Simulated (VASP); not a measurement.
Wanted: the native input for a VASP 6.6.1 run.

- Task: single point
- Functional: PBE
- Potentials or basis: VASP PAW PBE potentials, release 64 (Ga_d, As)
- Cutoff: 520 eV
- k mesh: 18 × 18 × 18
- Occupations: gaussian, width 0.1 eV
- Spin: no spin polarisation
- Dipole correction: no
- Further INCAR settings: ALGO = Normal; EDIFF = 1e-07; NBANDS = 16

The structure of GaAs lies in POSCAR:

```
GaAs
1.0
    0.0000000000      2.6956216540      2.6956216540
    2.6956216540      0.0000000000      2.6956216540
    2.6956216540      2.6956216540      0.0000000000
Ga As
1 1
Direct
    0.0000000000      0.0000000000      0.0000000000
    0.5000000000      0.5000000000      0.5000000000
```

The input as run:

INCAR

```
PREC     = Accurate       # precision mode
ENCUT    = 520            # plane-wave cutoff, eV
EDIFF    = 1E-7           # SCF threshold, eV
ISMEAR   = 0              # smearing method
SIGMA    = 0.1            # smearing width, eV
LREAL    = False          # projectors in reciprocal space
LASPH    = True           # aspherical terms in the spheres
NELM     = 60             # most SCF steps
ALGO     = Normal         # electronic algorithm
ISIF     = 2              # what is computed and relaxed
LWAVE    = False          # write WAVECAR
LCHARG   = False          # write CHGCAR
GGA      = PE             # functional
NBANDS   = 16             # bands
```

KPOINTS

```
Automatic mesh
0
Gamma
  18 18 18
```

Potentials or basis: VASP PAW PBE potentials, release 64 (Ga_d, As).

Launch:

```console
$ cat potpaw_PBE.64/Ga_d/POTCAR potpaw_PBE.64/As/POTCAR > POTCAR
$ mpirun -np 1 vasp_std > vasp.out
```

Results of the run:

```
Pressure               : 0.2 GPa
Band gap on the k mesh : zero (bands 9 and 10 overlap by 3.13 eV)
```

Wall time 63 s on 1 thread of Intel(R) Xeon(R) Platinum 8488C (Sapphire Rapids), on a shared host, peak memory 0.25 GiB.
